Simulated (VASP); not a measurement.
A run of VASP 6.6.1 is set up as follows.

The input INCAR:

```
ALGO = Normal ; EDIFF = 1E-6
ENCUT = 520 ; GGA = PE
GGA_COMPAT = F ; ISIF = 2
ISMEAR = -1 ; LASPH = T
LCHARG = F ; LREAL = F
LWAVE = F ; NBANDS = 102
NELECT = 168.0 ; NELM = 120
PREC = Accurate ; SIGMA = 0.01
```

File KPOINTS:

```
k-points
0
Gamma
  1 1 1
```

The input POSCAR:

```
Hf8O15
1.0
   -0.8929106200      5.2124939800      5.2775973300
    4.2687115500      0.0000000000      5.2725637200
    5.1616221700      5.2124939800     -0.0050336100
Hf O
8 15
Direct
    0.4241300195      0.2627933034      0.0214350035
    0.9526214865      0.7554326059      0.5107992924
    0.0038474908      0.7856069423      0.9468690029
    0.4998038657      0.2632236244      0.4706124109
    0.0514682481      0.2308555052      0.4938900795
    0.5599221590      0.7647234917      0.9639263156
    0.4842441404      0.7197790878      0.5768598189
    0.9841179831      0.2232920171      0.0643332997
    0.1454920597      0.8288724168      0.6140998008
    0.6120893590      0.4854546541      0.2129214739
    0.1012928345      0.4202612402      0.1319055164
    0.6095258583      0.9063538033      0.6341816692
    0.3934475916      0.6276719935      0.9026404280
    0.8799986963      0.1310680084      0.4003481061
    0.4050193386      0.0741302847      0.3557347294
    0.8897409837      0.5830825546      0.8547669303
    0.2977618104      0.0343280594      0.0468482758
    0.7920231422      0.5225521394      0.5355346500
    0.0576500573      0.1163774857      0.8027037421
    0.1996555004      0.4668300262      0.4427032271
    0.6928219963      0.9862663591      0.9493665670
    0.4403261768      0.3854498137      0.6963111071
    0.9340387321      0.8919332904      0.1965640125
```

Potentials or basis: VASP PAW PBE potentials, release 64 (Hf_pv, O).

The run is started by

```sh
$ cat potpaw_PBE.64/Hf_pv/POTCAR potpaw_PBE.64/O/POTCAR > POTCAR
$ mpirun -np 1 vasp_gam > vasp.out
```

(1) Estimate the largest force.

Results:

(1) 0.600 eV/Å.

Caveat: the k points lie up to 1.11 Å⁻¹ apart; the cell carries a net charge on a neutralising background, which shifts energy and pressure.

Time and hardware: the PBE single point behind this (23 atoms in its input) took 39 s of wall time on one MPI rank of Intel Xeon 6975P-C (Granite Rapids). The host was shared with other jobs, which can slow a run.
